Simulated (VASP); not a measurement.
Set up this calculation in VASP 6.6.1, as the native input.

```
Task                   : relaxation of cell and atoms
Functional             : PBE
Potentials or basis    : VASP PAW PBE potentials, release 64 (Mg, Cd, Se)
Cutoff                 : 600 eV
k mesh                 : 4 × 2 × 4
Occupations            : gaussian, width 0.1 eV
Spin                   : no spin polarisation
Dipole correction      : no
Further INCAR settings : ALGO = Normal; EDIFF = 1e-06; IBRION = 2; EDIFFG = -0.025; NSW = 80; ISIF = 3
```

The structure of Mg2CdSe3 lies in POSCAR:

```
Mg2CdSe3
1.0
    0.0088493067     -3.9593358548     -0.0365963074
    7.9232759366     -0.0176986134     -0.1125511761
   -2.1047928995      2.0618360872      8.4673111634
Mg Cd Se
4 2 6
Direct
    0.6529663207      0.3456011058      0.3462145700
    0.7141707740      0.8333699708      0.3463975751
    0.3087272952      0.1691742219      0.6551382653
    0.3296677576      0.6593362525      0.6733012324
   -0.0298141028      0.0072257084      0.0104735069
    0.0052809653      0.5033512750     -0.0115937494
    0.8041555572      0.3904917983      0.6439587096
    0.8440513381      0.9308121497      0.6659582916
    0.5285224352      0.2608759071      0.0122341933
    0.4850561902      0.7350735560     -0.0094903599
    0.2000208740      0.0783100684      0.3461693312
    0.1571945955      0.5863779859      0.3212384339
```

The input as run:

INCAR

```
SYSTEM = Mg2CdSe3
  PREC = Accurate
  ENCUT = 600
  EDIFF = 1E-6
  ISMEAR = 0
  SIGMA = 0.1
  LREAL = .FALSE.
  LASPH = .TRUE.
  NELM = 60
  ALGO = Normal
  ISIF = 3
  LWAVE = .FALSE.
  LCHARG = .FALSE.
  GGA = PE
  IBRION = 2
  NSW = 80
  EDIFFG = -0.025
```

KPOINTS

```
regular mesh
0
G
  4 2 4
  0 0 0
```

Potentials or basis: VASP PAW PBE potentials, release 64 (Mg, Cd, Se).

The run is started by

```sh
$ cat potpaw_PBE.64/Mg/POTCAR potpaw_PBE.64/Cd/POTCAR potpaw_PBE.64/Se/POTCAR > POTCAR
$ mpirun -np 1 vasp_std > vasp.out
```

It gave:

```json
{
 "Relaxed volume": "22.02 Å³/atom",
 "Relaxed cell": "a = 3.975 Å, b = 7.936 Å, c = 8.836 Å, α = 102.98°, β = 103.01°, γ = 90.03°",
 "Space group after relaxing (to 0.1 Å)": "C2/c (No. 15)",
 "Energy gained by relaxing": "44.6 meV/atom",
 "Ionic steps": "15",
 "Pressure after relaxing": "-0.1 GPa",
 "Largest force after relaxing": "0.024 eV/Å",
 "Band gap on the k mesh": "0.68 eV (least direct gap 0.69 eV)"
}
```

Caveat: semilocal functionals underestimate gaps, and a narrow one can read as zero.

It took 67 min on 1 thread of Intel Xeon 8259CL (shared host), peak memory 0.58 GiB.
